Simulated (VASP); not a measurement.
# MgO (Fm-3m) in VASP: single point with PBE

Aim: the single point of MgO with PBE.

Program: VASP 6.6.1. These are calculated values, not measurements. Logs are shortened: lines on timing, memory, paths and dates and some standing lists are left out, and cuts for length are marked.

## Step 1: The cell of the first run

Symmetry: Fm-3m, No. 225, cubic system. Conventional cell: a = 4.322 Å, b = 4.322 Å, c = 4.322 Å, α = 90.00°, β = 90.00°, γ = 90.00°. Within 2.9 Å of Mg (site symmetry m-3m) lie 6 O at 2.16 Å. O (site symmetry m-3m) has 6 Mg at 2.16 Å within 2.9 Å.

## Step 2: Single point, PBE

File INCAR:

```
SYSTEM = MgO
PREC = Accurate
ENCUT = 840
EDIFF = 1E-6
ISMEAR = 0
SIGMA = 0.05
LREAL = .False.
LASPH = .True.
NELM = 120
ALGO = Normal
ISIF = 2
LWAVE = .False.
LCHARG = .False.
GGA = PE
NBANDS = 15
GGA_COMPAT = .False.
```

File KPOINTS:

```
regular mesh
0
Gamma
  9 9 9
  0 0 0
```

File POSCAR:

```
MgO
1.0
    0.0000000000      2.1610000000      2.1610000000
    2.1610000000      0.0000000000      2.1610000000
    2.1610000000      2.1610000000      0.0000000000
Mg O
1 1
Direct
    0.0000000000      0.0000000000      0.0000000000
    0.5000000000      0.5000000000      0.5000000000
```

Potentials or basis: VASP PAW PBE potentials, release 64 (Mg_sv, O).

Launch:

```
> cat potpaw_PBE.64/Mg_sv/POTCAR potpaw_PBE.64/O/POTCAR > POTCAR
> mpirun -np 1 vasp_std > vasp.out
```

OUTCAR:

```text
SYSTEM = MgO
   PREC = Accurate
   ENCUT = 840
   EDIFF = 1E-6
   ISMEAR = 0
   LREAL = .False.
   LASPH = .True.
   NELM = 120
   ISIF = 2
   GGA = PE

 ion  position               nearest neighbor table
   1  0.000  0.000  0.000-
   2  0.500  0.500  0.500-

  LATTYP: Found a face centered cubic cell.
 ALAT       =     4.3220000000

  Lattice vectors:

 A1 = (   0.0000000000,   2.1610000000,   2.1610000000)
 A2 = (   2.1610000000,   0.0000000000,   2.1610000000)
 A3 = (   2.1610000000,   2.1610000000,   0.0000000000)

Analysis of symmetry for initial positions (statically):
=====================================================================
 Subroutine PRICEL returns:
 Original cell was already a primitive cell.

 Routine SETGRP: Setting up the symmetry group for a
 face centered cubic supercell.

 Subroutine GETGRP returns: Found 48 space group operations
 (whereof 48 operations were pure point group operations)
 out of a pool of 48 trial point group operations.

The static configuration has the point symmetry O_h .

Analysis of symmetry for dynamics (positions and initial velocities):
=====================================================================
 Subroutine PRICEL returns:
 Original cell was already a primitive cell.

 Routine SETGRP: Setting up the symmetry group for a
 face centered cubic supercell.

 Subroutine GETGRP returns: Found 48 space group operations
 (whereof 48 operations were pure point group operations)
 out of a pool of 48 trial point group operations.

The dynamic configuration has the point symmetry O_h .

 Subroutine INISYM returns: Found 48 space group operations
 (whereof 48 operations are pure point group operations),
 and found     1 'primitive' translations

----------------------------------------------------------------------------------------

                                     Primitive cell

  volume of cell :      20.1834

  direct lattice vectors                    reciprocal lattice vectors
     0.000000000  2.161000000  2.161000000    -0.231374364  0.231374364  0.231374364
     2.161000000  0.000000000  2.161000000     0.231374364 -0.231374364  0.231374364
     2.161000000  2.161000000  0.000000000     0.231374364  0.231374364 -0.231374364

  length of vectors
     3.056115508  3.056115508  3.056115508     0.400752154  0.400752154  0.400752154

  position of ions in fractional coordinates (direct lattice)
     0.000000000  0.000000000  0.000000000
     0.500000000  0.500000000  0.500000000

  ion indices of the primitive-cell ions
   primitive index   ion index
                 1           1
                 2           2

----------------------------------------------------------------------------------------

 KPOINTS: regular mesh

Automatic generation of k-mesh.
 Grid dimensions read from file:
 generate k-points for:    9    9    9

 Generating k-lattice:

  Cartesian coordinates                     Fractional coordinates (reciprocal lattice)
    -0.025708263  0.025708263  0.025708263     0.111111111  0.000000000  0.000000000
     0.025708263 -0.025708263  0.025708263     0.000000000  0.111111111  0.000000000
     0.025708263  0.025708263 -0.025708263     0.000000000  0.000000000  0.111111111

  Length of vectors
     0.044528017  0.044528017  0.044528017

  Shift w.r.t. Gamma in fractional coordinates (k-lattice)
     0.000000000  0.000000000  0.000000000

 Subroutine IBZKPT returns following result:
 ===========================================

 Found     35 irreducible k-points:

 Following reciprocal coordinates:
            Coordinates               Weight
  0.000000  0.000000  0.000000      1.000000
  0.111111  0.000000  0.000000      8.000000
  0.222222  0.000000  0.000000      8.000000
  0.333333  0.000000  0.000000      8.000000
  0.444444  0.000000  0.000000      8.000000
  0.111111  0.111111  0.000000      6.000000
[... 16 lines left out ...]
 -0.333333  0.333333  0.000000     12.000000
  0.444444  0.444444  0.000000      6.000000
 [... further k-points ...]
   k-points           NKPTS =     35   k-points in BZ     NKDIM =     35   number of bands    NBANDS=     15
   number of dos      NEDOS =    301   number of ions     NIONS =      2
   total plane-waves  NPLWV =  27000
   dimension x,y,z NGX =    30 NGY =   30 NGZ =   30
   dimension x,y,z NGXF=    60 NGYF=   60 NGZF=   60
   ions per type =               1   1
   NGX,Y,Z   is equivalent  to a cutoff of  16.32, 16.32, 16.32 a.u.
   NGXF,Y,Z  is equivalent  to a cutoff of  32.64, 32.64, 32.64 a.u.
 SYSTEM =  MgO
   PREC   = accura    normal or accurate (medium, high low for compatibility)
   ISTART =      0    job   : 0-new  1-cont  2-samecut
   ICHARG =      2    charge: 1-file 2-atom 10-const
   ISPIN  =      1    spin polarized calculation?
   LNONCOLLINEAR =      F non collinear calculations
   LSORBIT =      F    spin-orbit coupling
   LASPH  =      T    aspherical Exc in radial PAW
   ENCUT  =  840.0 eV  61.74 Ry    7.86 a.u.   7.22  7.22  7.22*2*pi/ulx,y,z
   NELM   =    120;   NELMIN=  2; NELMDL= -5     # of ELM steps
   EDIFF  = 0.1E-05   stopping-criterion for ELM
   LREAL  =      F    real-space projection
   EDIFFG = 0.1E-04   stopping-criterion for IOM
   NSW    =      0    number of steps for IOM
   IBRION =     -1    ionic relax: 0-MD 1-quasi-New 2-CG
   NFREE  =      0    steps in history (QN), initial steepest desc. (CG)
   ISIF   =      2    stress and relaxation
   ISYM   =      2    0-nonsym 1-usesym 2-fastsym
   POTIM  = 0.5000    time-step for ionic-motion
   TEBEG  =    0.0;   TEEND  =   0.0 temperature during run
   PSTRESS=    0.0 pullay stress
   NELECT =      16.0000    total number of electrons
   NUPDOWN=      -1.0000    fix difference up-down
   EMIN   =  10.00;   EMAX   =-10.00  energy-range for DOS
   EFERMI =   0.00;   METHOD = LEGACY
   ISMEAR =     0;   SIGMA  =   0.05  broadening in eV -4-tet -1-fermi 0-gaus
   EFERMI_NEDOS =   21; number of points for ismear=-14 and -15
   IALGO  =     38    algorithm
   IMIX   =      4    mixing-type and parameters
     AMIX     =   0.40;   BMIX     =  1.00
     AMIX_MAG =   1.60;   BMIX_MAG =  1.00
  volume/ion in A,a.u.               =      10.09        68.10
  Fermi-wavevector in a.u.,A,eV,Ry     =   1.515131  2.863182 31.233815  2.295621
  Thomas-Fermi vector in A             =   2.624695
   LORBIT       =      0    0 simple, 1 ext, 2 COOP (PROOUT), +10 PAW based schemes
   GGA     = PE    functional components
   LHFCALC =     F    Hartree Fock is set to
   AEXX    =    0.0000 exact exchange contribution
   IVDW    =     0    specifies the selected vdW correction
   LEPSILON=     F    determine dielectric tensor
   LRPA    =     F    only Hartree local field effects (RPA)
 non-spin polarized calculation
 Gauss-broadening in eV      SIGMA  =   0.05
  energy-cutoff  :      840.00
  volume of cell :       20.18
 maximum number of plane-waves:      1139
 NGX is ok and might be reduce to    30

 number of electron      16.0000001 magnetization

 Free energy of the ion-electron system (eV)
  ---------------------------------------------------
  ext. energy  EPLUGINS =         0.00000000
  ---------------------------------------------------
  free energy    TOTEN  =       -11.86799468 eV

  energy without entropy =      -11.86799468  energy(sigma->0) =      -11.86799468

 E-fermi :   2.6363     XC(G=0): -11.0084

 val. band max:        2.3827793589   @ k =   0.0000   0.0000   0.0000
 cond. band min:       6.4081923424   @ k =   0.0000   0.0000   0.0000
 fundamental gap:      4.0254129835
 Fermi energy:         2.6363207243

 k-point     1 :       0.0000    0.0000    0.0000
  band No.  band energies     occupation
      1     -70.1632      2.00000
      2     -36.8960      2.00000
      3     -36.8960      2.00000
      4     -36.8960      2.00000
      5     -14.4912      2.00000
      6       2.3828      2.00000
      7       2.3828      2.00000
      8       2.3828      2.00000
      9       6.4082      0.00000
     10      17.7474      0.00000
     11      17.7474      0.00000
     12      17.7474      0.00000
     13      21.4612      0.00000
     14      23.1560      0.00000
     15      23.1561      0.00000

 k-point     2 :       0.1111    0.0000    0.0000
  band No.  band energies     occupation
      1     -70.1623      2.00000
      2     -36.9034      2.00000
      3     -36.8967      2.00000
      4     -36.8967      2.00000
      5     -14.3757      2.00000
      6       1.6208      2.00000
      7       2.3106      2.00000
      8       2.3106      2.00000
      9       7.1686      0.00000
     10      16.3272      0.00000
     11      18.0026      0.00000
     12      18.0026      0.00000
     13      22.2072      0.00000
     14      22.2072      0.00000
     15      23.1641      0.00000

 k-point     3 :       0.2222    0.0000    0.0000
  band No.  band energies     occupation
      1     -70.1605      2.00000
      2     -36.9220      2.00000
      3     -36.8987      2.00000
      4     -36.8987      2.00000
      5     -14.0673      2.00000
      6       0.2172      2.00000
      7       2.1342      2.00000
      8       2.1342      2.00000
      9       8.5016      0.00000
     10      14.7333      0.00000
     11      18.3917      0.00000
     12      18.3917      0.00000
     13      21.6141      0.00000
     14      21.6141      0.00000
     15      23.3550      0.00000
[... 343 lines left out ...]
 k-point    23 :      -0.3333    0.3333    0.0000
  band No.  band energies     occupation
      1     -70.1557      2.00000
      2     -36.9371      2.00000
      3     -36.9342      2.00000
      4     -36.9091      2.00000
      5     -13.1857      2.00000
      6      -0.5948      2.00000
      7      -0.4199      2.00000
      8       1.4827      2.00000
      9      12.1996      0.00000
     10      13.9729      0.00000
     11      13.9864      0.00000
     12      19.1780      0.00000
     13      20.2648      0.00000
     14      24.7661      0.00000
     15      28.5847      0.00000

 k-point    24 :       0.4444    0.4444    0.0000
  band No.  band energies     occupation
      1     -70.1554      2.00000
      2     -36.9484      2.00000
      3     -36.9166      2.00000
      4     -36.9166      2.00000
      5     -13.2105      2.00000
      6      -1.3084      2.00000
      7       1.1781      2.00000
      8       1.1781      2.00000
      9      11.5003      0.00000
     10      11.5446      0.00000
     11      14.7047      0.00000
     12      20.1568      0.00000
     13      20.1568      0.00000
     14      26.4699      0.00000
     15      27.8998      0.00000

 [... further k-points ...]

------------------------ aborting loop because EDIFF is reached ----------------------------------------

  FORCE on cell =-STRESS in cart. coord.  units (eV):
  Direction    XX          YY          ZZ          XY          YZ          ZX
  --------------------------------------------------------------------------------------
  -------------------------------------------------------------------------------------
  Total       -0.8158566     -0.8158566     -0.8158566     -0.0000000      0.0000000     -0.0000000
  in kB      -64.7634684    -64.7634684    -64.7634684     -0.0000000      0.0000000     -0.0000000
  external PRESSURE =     -64.7634684 kB  Pullay stress =       0.0000000 kB

 VOLUME and BASIS-vectors are now :
 -----------------------------------------------------------------------------
  energy-cutoff  :      840.00
  volume of cell :       20.18
      direct lattice vectors                 reciprocal lattice vectors
     0.000000000  2.161000000  2.161000000    -0.231374364  0.231374364  0.231374364
     2.161000000  0.000000000  2.161000000     0.231374364 -0.231374364  0.231374364
     2.161000000  2.161000000  0.000000000     0.231374364  0.231374364 -0.231374364

 POSITION                                       TOTAL-FORCE (eV/Angst)
 -----------------------------------------------------------------------------------
      0.00000      0.00000      0.00000         0.000000      0.000000      0.000000
      2.16100      2.16100      2.16100         0.000000      0.000000      0.000000
 -----------------------------------------------------------------------------------
    total drift:                                0.000000      0.000000      0.000000

  FREE ENERGIE OF THE ION-ELECTRON SYSTEM (eV)
  ---------------------------------------------------
  free  energy   TOTEN  =       -11.8679946796 eV

  energy  without entropy=      -11.8679946796  energy(sigma->0) =      -11.86799468
```

It took 20 s on 1 thread of Intel Xeon Platinum 8259CL at 2.50GHz (Skylake/Cascade Lake), shared host; peak memory 0.17 GiB.

Results:

* Free energy: -11.8680 eV
* Pressure: -6.5 GPa
* Band gap on the k mesh: 4.03 eV

Levels at points of the mesh, in eV from the valence-band top:
```csv
k point,band 4,band 5,band 6,band 7,band 8,band 9,band 10,band 11,band 12,band 13
"(0.00, 0.00, 0.00)",-39.28,-16.87,0.00,0.00,0.00,4.03,15.36,15.36,15.36,19.08
```

Caveat: the cell stands under tension.
